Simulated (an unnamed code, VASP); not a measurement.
## One calculation of Al, two programs

```
Al
1.0
    -3.98273    3.98273    0.00000
    -3.98273    0.00000    3.98273
     0.00000    3.98273    3.98273
Al
8
Direct
  0.00000 0.07533 0.92467
  0.50000 0.00000 0.00000
  0.00000 0.50000 0.00000
  0.00000 0.00000 0.50000
  0.50000 0.50000 0.00000
  0.50000 0.00000 0.50000
  0.00000 0.50000 0.50000
  0.50000 0.50000 0.50000
```

Alike in both runs: task single point; functional PBE; dispersion D3(BJ); k mesh 14 × 14 × 14; occupations gaussian, width 0.15 eV; no spin polarisation.

```csv
,VASP,unnamed code
version,VASP 6.6.1,unnamed code
potentials or method,"VASP PAW PBE potentials, release 64 (Al)","scalar-relativistic, plane waves, PAW"
plane-wave cutoff (eV),520,420
valence electrons in the cell,24,24
```

```tsv
	VASP	unnamed code	unnamed code less VASP
gap on the k mesh at the Fermi level (eV)	none	none	-
pressure (GPa)	2.0	2.1	+0.03
traceless stress, the component that is largest in VASP (GPa)	1.69	1.69	-0.001
rms of the force components (eV/Å)	0.752	0.752	+0.0003
```

Atom by atom the forces differ by 0.001 eV/Å (rms over components). A gap of «none» marks a metal or a gap that the smearing closes.

How long it took:

|  | VASP | unnamed code |
| --- | --- | --- |
| wall time | not given | 81 s |
| run on | 1 core | 2 threads |
| processor | Intel Xeon 6975P-C (Granite Rapids) | Intel Xeon at 2.7 GHz |
| launch command | `mpirun -np 1 vasp_std > vasp.out` | `dft run input.yaml --threads 2 --pin off --max-ram 5120MiB --backend cpu --events-out ev --progress --plain --runs-dir out` |

Each time is that of a single run on a shared host, so it is rough. A time includes anything else that the run computed. The unnamed code was a development build.
